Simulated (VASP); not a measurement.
Runs of VASP 6.6.1 on TePb. The structure is that of space group Fm-3m (No. 225), or close to it. The cells are those of the table. 

```csv
task,cell,gap on the mesh (eV),pressure (GPa)
single point,"a = 4.633 Å, angles 58.0°, 2 atoms",0.40,2.3
electric field gradients,"a = 4.496, b = 4.496, c = 4.427 Å, angles 60.5, 60.5, 59.0°, 2 atoms",0.52,5.8
single point,"a = 4.496, b = 4.496, c = 4.427 Å, angles 60.5, 60.5, 59.0°, 2 atoms",0.52,5.8
electric field gradients,"a = 4.633 Å, angles 58.0°, 2 atoms",0.40,2.3
single point,"a = 4.564 Å, angles 60.0°, 2 atoms",(a),2.2
```

Alike in all rows: level PBE; potentials or basis VASP PAW PBE potentials, release 64 (Te, Pb_d); no spin polarisation; k mesh 10 × 10 × 10; cutoff (eV) 520; smearing fermi-dirac 0.03 eV.

Task: Estimate the missing entries.

Result: (a) 0.73.

Caveats: spin-orbit coupling is left out, which moves the levels of the heavy elements; the cell stands under pressure (at least some runs).

A k mesh can miss the band edges, and the runs leave out spin-orbit coupling on Pb, Te.

Run times: 5 timed runs behind this (inputs of 2 atoms) took 33 to 95 s of wall time each (median 94 s), on one MPI rank of Intel Xeon 6975P-C (Granite Rapids). Launch command: `mpirun -np 1 vasp_std > vasp.out`. The hosts were shared with other jobs, which can slow a run.
